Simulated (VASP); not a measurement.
Input of a VASP 6.6.1 run:

Contents of INCAR:

```
  PREC = Accurate
  ENCUT = 520
  EDIFF = 1E-6
  ISMEAR = 0
  SIGMA = 0.02
  LREAL = F
  LASPH = T
  NELM = 120
  ALGO = Normal
  ISIF = 2
  LWAVE = F
  LCHARG = F
  LDIPOL = T
  IDIPOL = 3
  DIPOL = 0.5 0.5 0.500
  GGA = PE
  NBANDS = 11
  GGA_COMPAT = F
  NELMDL = -8
```

The input KPOINTS:

```
Automatic mesh
0
Gamma
  9 9 1
```

Contents of POSCAR:

```
MgO
1.0
    3.3060000000      0.0000000000      0.0000000000
   -1.6530000000      2.8630799849      0.0000000000
    0.0000000000      0.0000000000     28.0000000000
Mg O
1 1
Direct
    0.3333333333      0.6666666667      0.5127500000
    0.6666666667      0.3333333333      0.4872500000
```

Potentials or basis: VASP PAW PBE potentials, release 64 (Mg, O).

Run with:

```console
$ cat potpaw_PBE.64/Mg/POTCAR potpaw_PBE.64/O/POTCAR > POTCAR
$ mpirun -np 1 vasp_std > vasp.out
```

**Question.** Predict the band gap on the k mesh.

**Answer.** 1.12 eV.

**Question.** Estimate the largest force.

**Answer.** 3.405 eV/Å.

Forces on the atoms (eV/Å):
```
Mg   0.000  0.000 -3.405
O    0.000  0.000  3.405
```

The PBE single point behind this (2 atoms in its input) took 53 s of wall time on one MPI rank of Intel Xeon 8481C. The host was shared, so the time is rough.
